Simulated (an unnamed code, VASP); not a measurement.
TiN in VASP and in the unnamed code

```
Ti N
1.0
     0.00000    2.08644    2.08644
     2.08644    0.00000    2.08644
     2.08644    2.08644    0.00000
Ti N
1 1
Cartesian
  0.0000 0.0000 0.0000
  2.0864 2.0864 2.0864
```

Alike in both runs: functional LDA; k mesh 8 × 8 × 8; occupations gaussian, width 0.1 eV; no spin polarisation.

The unnamed code relaxed the structure, and its values are those at the end. VASP's run is a single point on that final structure, the one shown.

|  | VASP | unnamed code |
| --- | --- | --- |
| version | VASP 6.6.1 | unnamed code |
| potentials or method | VASP PAW LDA potentials, release 64 (Ti_sv, N) | scalar-relativistic, plane waves, PAW |
| plane-wave cutoff (eV) | 600 | 420 |
| valence electrons in the cell | 17 | 17 |

The unnamed code gave:

* gap on the k mesh at the Fermi level (eV): none
* pressure (GPa): 0.0

Problem. Which values does VASP return?

Solution. gap on the k mesh at the Fermi level (eV): none; pressure (GPa): 0.9.

The unnamed code warns that its potentials were made for another functional, while VASP's fit it. LDA's correlation is that of Perdew and Zunger in VASP and of Perdew and Wang (1992) in the unnamed code. A gap of «none» marks a metal or a gap that the smearing closes.

Cost of the runs:

- unnamed code: 1.6 s of wall time on 2 threads of an AMD EPYC 7R13 (Zen 3), started by `dft run input.yaml --threads 2 --pin off --max-ram 32768MiB --backend cpu --events-out ev --progress --plain --runs-dir out`.

Each time is that of a single run on a shared host, so it is rough. The unnamed code's time covers its whole relaxation, of 4 steps. The unnamed code was a development build. These times show the scale of the cost.
